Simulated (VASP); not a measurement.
# I (R-3m) in VASP: notebook

The runs below take I through single point, relaxation of cell and atoms, with PBE.

Program: VASP 6.6.1. These are calculated values, not measurements. Logs are shortened: lines on timing, memory, paths and dates and some standing lists are left out, and cuts for length are marked.

## (1) The cell of the first run

It takes space group R-3m (No. 166, trigonal). The conventional cell has a = 4.902 Å, b = 4.902 Å, c = 5.987 Å, α = 90.00°, β = 90.00°, γ = 120.00°. I (site symmetry -3m) has 6 I at 3.46 Å within 4.6 Å.

## (2) Single point, PBE

INCAR reads:

```
  ALGO = Normal
  EDIFF = 1E-6
  ENCUT = 520
  GGA = PE
  ISIF = 2
  ISMEAR = 0
  LASPH = T
  LCHARG = T
  LELF = T
  LREAL = F
  LVHAR = T
  LWAVE = F
  NBANDS = 10
  NELM = 80
  PREC = Accurate
  SIGMA = 0.1
```

KPOINTS reads:

```
k-points
0
Gamma
  18 18 18
```

POSCAR reads:

```
I
1.0
    2.4512478151      1.4152285859      1.9955947124
   -2.4512478151      1.4152285859      1.9955947124
    0.0000000000     -2.8304571717      1.9955947124
I
1
Direct
    0.5000000000      0.5000000000      0.5000000000
```

Potentials or basis: VASP PAW PBE potentials, release 64 (I).

Run with:

```sh
> cat potpaw_PBE.64/I/POTCAR > POTCAR
> mpirun -np 1 vasp_std > vasp.out
```

OUTCAR:

```text
EDIFF = 1E-6
   ENCUT = 520
   GGA = PE
   ISIF = 2
   ISMEAR = 0
   LASPH = T
   LREAL = F
   NELM = 80
   PREC = Accurate

 ion  position               nearest neighbor table
   1  0.500  0.500  0.500-

  LATTYP: Found a trigonal (rhomboedric) cell.
 ALAT       =     3.4632190311
 COS(alpha) =    -0.0019464621

  Lattice vectors:

 A1 = (   2.4512478151,   1.4152285859,   1.9955947124)
 A2 = (  -2.4512478151,   1.4152285859,   1.9955947124)
 A3 = (   0.0000000000,  -2.8304571717,   1.9955947124)

Analysis of symmetry for initial positions (statically):
=====================================================================
 Subroutine PRICEL returns:
 Original cell was already a primitive cell.

 Routine SETGRP: Setting up the symmetry group for a
 trigonal (rhombohedral) supercell.

 Subroutine GETGRP returns: Found 12 space group operations
 (whereof 12 operations were pure point group operations)
 out of a pool of 12 trial point group operations.

The static configuration has the point symmetry D_3d.

Analysis of symmetry for dynamics (positions and initial velocities):
=====================================================================
 Subroutine PRICEL returns:
 Original cell was already a primitive cell.

 Routine SETGRP: Setting up the symmetry group for a
 trigonal (rhombohedral) supercell.

 Subroutine GETGRP returns: Found 12 space group operations
 (whereof 12 operations were pure point group operations)
 out of a pool of 12 trial point group operations.

The dynamic configuration has the point symmetry D_3d.

 Subroutine INISYM returns: Found 12 space group operations
 (whereof 12 operations are pure point group operations),
 and found     1 'primitive' translations

----------------------------------------------------------------------------------------

                                     Primitive cell

  volume of cell :      41.5372

  direct lattice vectors                    reciprocal lattice vectors
     2.451247815  1.415228586  1.995594712     0.203977744  0.117766606  0.167034584
    -2.451247815  1.415228586  1.995594712    -0.203977744  0.117766606  0.167034584
     0.000000000 -2.830457172  1.995594712     0.000000000 -0.235533211  0.167034584

  length of vectors
     3.463219031  3.463219031  3.463219031     0.288749798  0.288749798  0.288749798

  position of ions in fractional coordinates (direct lattice)
     0.500000000  0.500000000  0.500000000

  ion indices of the primitive-cell ions
   primitive index   ion index
                 1           1

----------------------------------------------------------------------------------------

 KPOINTS: k-points

Automatic generation of k-mesh.
 Grid dimensions read from file:
 generate k-points for:   18   18   18

 Generating k-lattice:

  Cartesian coordinates                     Fractional coordinates (reciprocal lattice)
     0.011332097  0.006542589  0.009279699     0.055555556  0.000000000  0.000000000
    -0.011332097  0.006542589  0.009279699     0.000000000  0.055555556  0.000000000
     0.000000000 -0.013085178  0.009279699     0.000000000  0.000000000  0.055555556

  Length of vectors
     0.016041655  0.016041655  0.016041655

  Shift w.r.t. Gamma in fractional coordinates (k-lattice)
     0.000000000  0.000000000  0.000000000

 Subroutine IBZKPT returns following result:
 ===========================================

 Found    580 irreducible k-points:

 Following reciprocal coordinates:
            Coordinates               Weight
  0.000000  0.000000  0.000000      1.000000
  0.055556  0.000000  0.000000      6.000000
  0.111111  0.000000  0.000000      6.000000
  0.166667  0.000000  0.000000      6.000000
  0.222222  0.000000  0.000000      6.000000
  0.277778  0.000000  0.000000      6.000000
[... 16 lines left out ...]
 -0.277778  0.055556  0.000000     12.000000
 -0.222222  0.055556 -0.000000     12.000000
 [... further k-points ...]
   k-points           NKPTS =    580   k-points in BZ     NKDIM =    580   number of bands    NBANDS=     10
   number of dos      NEDOS =    301   number of ions     NIONS =      1
   total plane-waves  NPLWV =  21952
   dimension x,y,z NGX =    28 NGY =   28 NGZ =   28
   dimension x,y,z NGXF=    56 NGYF=   56 NGZF=   56
   ions per type =               1
   NGX,Y,Z   is equivalent  to a cutoff of  13.44, 13.44, 13.44 a.u.
   NGXF,Y,Z  is equivalent  to a cutoff of  26.88, 26.88, 26.88 a.u.
 SYSTEM =  unknown system
   PREC   = accura    normal or accurate (medium, high low for compatibility)
   ISTART =      0    job   : 0-new  1-cont  2-samecut
   ICHARG =      2    charge: 1-file 2-atom 10-const
   ISPIN  =      1    spin polarized calculation?
   LNONCOLLINEAR =      F non collinear calculations
   LSORBIT =      F    spin-orbit coupling
   LASPH  =      T    aspherical Exc in radial PAW
   ENCUT  =  520.0 eV  38.22 Ry    6.18 a.u.   6.44  6.44  6.44*2*pi/ulx,y,z
   NELM   =     80;   NELMIN=  2; NELMDL= -5     # of ELM steps
   EDIFF  = 0.1E-05   stopping-criterion for ELM
   LREAL  =      F    real-space projection
   EDIFFG = 0.1E-04   stopping-criterion for IOM
   NSW    =      0    number of steps for IOM
   IBRION =     -1    ionic relax: 0-MD 1-quasi-New 2-CG
   NFREE  =      0    steps in history (QN), initial steepest desc. (CG)
   ISIF   =      2    stress and relaxation
   ISYM   =      2    0-nonsym 1-usesym 2-fastsym
   POTIM  = 0.5000    time-step for ionic-motion
   TEBEG  =    0.0;   TEEND  =   0.0 temperature during run
   PSTRESS=    0.0 pullay stress
   NELECT =       7.0000    total number of electrons
   NUPDOWN=      -1.0000    fix difference up-down
   EMIN   =  10.00;   EMAX   =-10.00  energy-range for DOS
   EFERMI =   0.00;   METHOD = LEGACY
   ISMEAR =     0;   SIGMA  =   0.10  broadening in eV -4-tet -1-fermi 0-gaus
   EFERMI_NEDOS =   21; number of points for ismear=-14 and -15
   IALGO  =     38    algorithm
   IMIX   =      4    mixing-type and parameters
     AMIX     =   0.40;   BMIX     =  1.00
     AMIX_MAG =   1.60;   BMIX_MAG =  1.00
  volume/ion in A,a.u.               =      41.54       280.31
  Fermi-wavevector in a.u.,A,eV,Ry     =   0.904264  1.708810 11.125384  0.817693
  Thomas-Fermi vector in A             =   2.027689
   LORBIT       =      0    0 simple, 1 ext, 2 COOP (PROOUT), +10 PAW based schemes
   GGA     = PE    functional components
   LHFCALC =     F    Hartree Fock is set to
   AEXX    =    0.0000 exact exchange contribution
   IVDW    =     0    specifies the selected vdW correction
   LEPSILON=     F    determine dielectric tensor
   LRPA    =     F    only Hartree local field effects (RPA)
 non-spin polarized calculation
 Gauss-broadening in eV      SIGMA  =   0.10
  energy-cutoff  :      520.00
  volume of cell :       41.54
 maximum number of plane-waves:      1141
 NGX is ok and might be reduce to    28

 number of electron       6.9999998 magnetization

 Free energy of the ion-electron system (eV)
  ---------------------------------------------------
  ext. energy  EPLUGINS =         0.00000000
  ---------------------------------------------------
  free energy    TOTEN  =        -1.20269930 eV

  energy without entropy =       -1.19665603  energy(sigma->0) =       -1.19967767

 E-fermi :   3.2092     XC(G=0):  -8.1649

 val. band max:        3.2070661266   @ k =   0.1111   0.1111   0.0000
 cond. band min:       3.2159761173   @ k =   0.1667   0.0000   0.0000
 fundamental gap:      0.0089099907
 Fermi energy:         3.2091647210

 k-point     1 :       0.0000    0.0000    0.0000
  band No.  band energies     occupation
      1     -10.2368      2.00000
      2       3.0652      1.95819
      3       3.0740      1.94407
      4       3.0740      1.94407
      5       8.6672      0.00000
      6       9.8123      0.00000
      7       9.8123      0.00000
      8      18.9410      0.00000
      9      18.9502      0.00000
     10      18.9502      0.00000

 k-point     2 :       0.0556    0.0000    0.0000
  band No.  band energies     occupation
      1     -10.2163      2.00000
      2       2.8453      2.00000
      3       3.0856      1.91940
      4       3.0914      1.90423
      5       8.7870      0.00000
      6       9.8392      0.00000
      7      10.0240      0.00000
      8      18.3070      0.00000
      9      18.3107      0.00000
     10      18.9665      0.00000

 k-point     3 :       0.1111    0.0000    0.0000
  band No.  band energies     occupation
      1     -10.1560      2.00000
      2       2.2765      2.00000
      3       3.1363      1.69720
      4       3.1421      1.65708
      5       9.0166      0.00000
      6       9.9191      0.00000
      7      10.6750      0.00000
      8      17.3914      0.00000
      9      17.3962      0.00000
     10      18.6916      0.00000

 k-point     4 :       0.1667    0.0000    0.0000
  band No.  band energies     occupation
      1     -10.0604      2.00000
      2       1.5513      2.00000
      3       3.2160      0.92326
      4       3.2218      0.85856
      5       9.2564      0.00000
      6      10.0489      0.00000
      7      11.6544      0.00000
      8      16.5105      0.00000
      9      16.5160      0.00000
     10      17.8703      0.00000
[... 222 lines left out ...]
 k-point    22 :      -0.3333    0.0556   -0.0000
  band No.  band energies     occupation
      1      -9.6369      2.00000
      2      -0.4728      2.00000
      3       3.3391      0.06607
      4       3.5595      0.00000
      5      10.2908      0.00000
      6      10.8198      0.00000
      7      13.2220      0.00000
      8      14.4794      0.00000
      9      14.6720      0.00000
     10      16.8201      0.00000

 k-point    23 :      -0.2778    0.0556    0.0000
  band No.  band energies     occupation
      1      -9.7772      2.00000
      2       0.1242      2.00000
      3       3.2237      0.83761
      4       3.4492      0.00069
      5       9.9507      0.00000
      6      10.5965      0.00000
      7      13.3847      0.00000
      8      14.8280      0.00000
      9      15.0459      0.00000
     10      16.9909      0.00000

 k-point    24 :      -0.2222    0.0556   -0.0000
  band No.  band energies     occupation
      1      -9.9168      2.00000
      2       0.8224      2.00000
      3       3.1064      1.85396
      4       3.3370      0.07056
      5       9.6518      0.00000
      6      10.3910      0.00000
      7      12.7263      0.00000
      8      15.2363      0.00000
      9      15.7361      0.00000
     10      17.4050      0.00000

 [... further k-points ...]

------------------------ aborting loop because EDIFF is reached ----------------------------------------

  FORCE on cell =-STRESS in cart. coord.  units (eV):
  Direction    XX          YY          ZZ          XY          YZ          ZX
  --------------------------------------------------------------------------------------
  -------------------------------------------------------------------------------------
  Total       -0.0151282     -0.0151282     -0.0120773      0.0000000     -0.0000000      0.0000000
  in kB       -0.5835275     -0.5835275     -0.4658466      0.0000000     -0.0000000      0.0000000
  external PRESSURE =      -0.5443005 kB  Pullay stress =       0.0000000 kB

 VOLUME and BASIS-vectors are now :
 -----------------------------------------------------------------------------
  energy-cutoff  :      520.00
  volume of cell :       41.54
      direct lattice vectors                 reciprocal lattice vectors
     2.451247815  1.415228586  1.995594712     0.203977744  0.117766606  0.167034584
    -2.451247815  1.415228586  1.995594712    -0.203977744  0.117766606  0.167034584
     0.000000000 -2.830457172  1.995594712     0.000000000 -0.235533211  0.167034584

 POSITION                                       TOTAL-FORCE (eV/Angst)
 -----------------------------------------------------------------------------------
      0.00000      0.00000      2.99339         0.000000      0.000000      0.000000
 -----------------------------------------------------------------------------------
    total drift:                               -0.000000     -0.000000      0.000000

  FREE ENERGIE OF THE ION-ELECTRON SYSTEM (eV)
  ---------------------------------------------------
  free  energy   TOTEN  =        -1.2026993043 eV

  energy  without entropy=       -1.1966560280  energy(sigma->0) =       -1.19967767
```

Run time: 86 s. Hardware: 1 thread of AMD EPYC 9R45 (Zen 5), shared host; peak memory 0.3 GiB.

What came out:

```yaml
Free_energy: -1.2027 eV
Pressure: -0.1 GPa
Band_gap_on_the_k_mesh: zero (an odd number of electrons rules out a gap without spin polarisation)
```

Levels at points of the mesh, in eV from the Fermi level:
| k point | band 2 | band 3 | band 4 | band 5 | band 6 | band 7 |
| --- | --- | --- | --- | --- | --- | --- |
| (0.00, 0.00, 0.00) | -0.14 | -0.14 | -0.14 | 5.46 | 6.60 | 6.60 |
| (0.50, 0.00, 0.00) | -4.55 | 0.51 | 0.52 | 7.87 | 7.89 | 9.51 |
| (0.50, 0.50, 0.00) | -3.65 | -3.64 | 1.11 | 3.88 | 9.39 | 11.74 |
| (0.50, 0.50, 0.50) | -2.84 | -2.84 | -2.83 | 5.60 | 5.60 | 5.63 |

Caveat: spin-orbit coupling is left out, which moves the levels of the heavy elements; an odd number of electrons without spin polarisation forces a metal; a magnetic or distorted state may lie lower.

## (3) Relaxation of cell and atoms, PBE

This run uses another cell than the first one, of 41.39 Å³/atom.

INCAR reads:

```
ALGO = Normal ; EDIFF = 1E-6
EDIFFG = -0.01 ; ENCUT = 600
GGA = PE ; IBRION = 2
ISIF = 3 ; ISMEAR = 0
LASPH = True ; LCHARG = False
LREAL = False ; LWAVE = False
NELM = 80 ; NSW = 100
PREC = Accurate ; SIGMA = 0.1
```

KPOINTS is that of step 2.

POSCAR reads:

```
I
1.0
    2.4068601343      1.3896013464      2.0624629243
   -2.4068601343      1.3896013464      2.0624629243
    0.0000000000     -2.7792026928      2.0624629243
I
1
Direct
    0.5000000000      0.5000000000      0.5000000000
```

Potentials or basis: VASP PAW PBE potentials, release 64 (I).

Run with:

```sh
> cat potpaw_PBE.64/I/POTCAR > POTCAR
> mpirun -np 1 vasp_std > vasp.out
```

Run time: 4 min. Hardware: 1 thread of AMD EPYC 9R45 (Zen 5), shared host; peak memory 0.31 GiB.

Results (log left out):

```yaml
Free_energy: -1.2027 eV
Relaxed_volume: 41.47 Å³/atom
Relaxed_cell: a = 3.461 Å, b = 3.461 Å, c = 3.461 Å, α = 90.42°, β = 90.42°, γ = 90.42°
Space_group_after_relaxing_to_0.1_Å: Pm-3m (No. 221)
Energy_gained_by_relaxing: 0.7 meV/atom
Ionic_steps: 6
Pressure_after_relaxing: 0.0 GPa
Band_gap_on_the_k_mesh: zero (an odd number of electrons rules out a gap without spin polarisation)
```

Step by step:
```
step  energy change (eV)  largest force (eV/Å)  pressure (GPa)  volume (Å³)
   1              0.0000                0.0000            0.00        41.39
   2             -0.0001                0.0000            0.00        41.38
   3             -0.0003                0.0000            0.02        41.37
   4             -0.0006                0.0000            0.05        41.33
   5             -0.0007                0.0000            0.11        41.23
   6             -0.0007                0.0000           -0.02        41.47
```

Final structure:
```
I
1.0
     2.45665    1.41835    1.98358
    -2.45665    1.41835    1.98358
     0.00000   -2.83669    1.98358
I
1
Cartesian
  0.0000 0.0000 2.9754
```

Levels at points of the mesh, in eV from the Fermi level:
| k point | band 1 | band 2 | band 3 | band 4 | band 5 | band 6 | band 7 |
| --- | --- | --- | --- | --- | --- | --- | --- |
| (0.00, 0.00, 0.00) | -13.46 | -0.16 | -0.13 | -0.13 | 5.46 | 6.60 | 6.60 |
| (0.50, 0.00, 0.00) | -12.64 | -4.56 | 0.50 | 0.53 | 7.87 | 7.89 | 9.52 |
| (0.50, 0.50, 0.00) | -11.84 | -3.67 | -3.63 | 1.12 | 3.87 | 9.39 | 11.78 |
| (0.50, 0.50, 0.50) | -11.06 | -2.86 | -2.86 | -2.80 | 5.57 | 5.57 | 5.67 |

Caveat: spin-orbit coupling is left out, which moves the levels of the heavy elements; an odd number of electrons without spin polarisation forces a metal; a magnetic or distorted state may lie lower.
